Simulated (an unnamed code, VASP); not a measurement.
# Two plane-wave programs on Yb

```
Yb
1.0
     3.48328    0.00000    0.00000
     0.00000    3.48328    0.00000
     0.00000    0.00000    3.48328
Yb
1
Direct
  0.00000 0.00000 0.00000
```

Alike in both runs: functional revPBE; k mesh 9 × 9 × 9; occupations fermi-dirac, width 0.1 eV; no spin polarisation.

The unnamed code relaxed the structure, and its values are those at the end. VASP's run is a single point on that final structure, the one shown.

```csv
,VASP,unnamed code
version,VASP 6.6.1,unnamed code
potentials or method,"VASP PAW PBE potentials, release 64 (Yb)","plane waves (420 eV) with PAW, scalar-relativistic"
plane-wave cutoff (eV),600,420
valence electrons in the cell,24,24
```

The unnamed code gave:

| Item | Value |
| --- | --- |
| pressure (GPa) | 0.0 |

Task: What did VASP give for the same quantities?

Result: Pressure (GPa): -0.4.

VASP's potentials were made for PBE, not for revPBE. With one functional, cell and mesh, what is left measures potentials, basis and numerics.

Neither program's run includes spin-orbit coupling.

Time and hardware:

|  | unnamed code | VASP |
| --- | --- | --- |
| wall time | 3.3 s | not given |
| run on | 2 threads | 1 core |
| processor | Arm Neoverse V1 | Intel Xeon 8481C |
| launch command | not recorded | `mpirun -np 1 vasp_std > vasp.out` |

Each run was timed once on a shared host, so it is rough. The unnamed code's time covers its whole relaxation, of 4 steps. The unnamed code was a development build. These times show the scale of the cost.
